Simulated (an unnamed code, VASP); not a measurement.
**SrLi2SnS4: VASP beside the unnamed code**

```
Li Sr Sn S
1.0
    -3.35034    3.35034    4.05497
     3.35034   -3.35034    4.05497
     3.35034    3.35034   -4.05497
Li Sr Sn S
2 1 1 4
Direct
  0.25000 0.75000 0.50000
  0.75000 0.25000 0.50000
  0.50000 0.50000 0.00000
  0.00000 0.00000 0.00000
  0.03700 0.03700 0.41709
  0.96300 0.38009 0.00000
  0.61991 0.61991 0.58291
  0.38009 0.96300 0.00000
```

Alike in both runs: functional PBE; k mesh 6 × 6 × 6; occupations fermi-dirac, width 0.02 eV; no spin polarisation.

The unnamed code relaxed the structure, and its values are those at the end. VASP's run is a single point on that final structure, the one shown.

|  | VASP | unnamed code |
| --- | --- | --- |
| version | VASP 6.6.1 | unnamed code |
| potentials or method | VASP PAW PBE potentials, release 64 (Li_sv, Sr_sv, Sn_d, S) | PAW plane waves |
| plane-wave cutoff (eV) | 520 | 420 |
| valence electrons in the cell | 54 | 54 |

|  | VASP | unnamed code | unnamed code less VASP |
| --- | --- | --- | --- |
| gap on the k mesh at the Fermi level (eV) | 2.45 | 2.43 | -0.021 |
| rms of the force components (eV/Å) | 0.009 | 0.000 | -0.0090 |

Noted on VASP's run: the cutoff is under 1.25 times that of the potentials, so the pressure is a little rough.

Time and hardware:

|  | VASP | unnamed code |
| --- | --- | --- |
| wall time | not given | 43 s |
| run on | 1 core | 2 threads |
| processor | AMD EPYC 9R45 (Zen 5) | Intel Xeon Platinum 8488C (Sapphire Rapids) |
| launch command | `mpirun -np 1 vasp_std > vasp.out` | `dft run input.yaml --threads 2 --pin off --max-ram 5632MiB --backend cpu --events-out ev --progress --plain --runs-dir out` |

Each run was timed once on a host shared with other jobs, which can slow it. The unnamed code's time covers its whole relaxation, of 6 steps. The unnamed code was a development build.
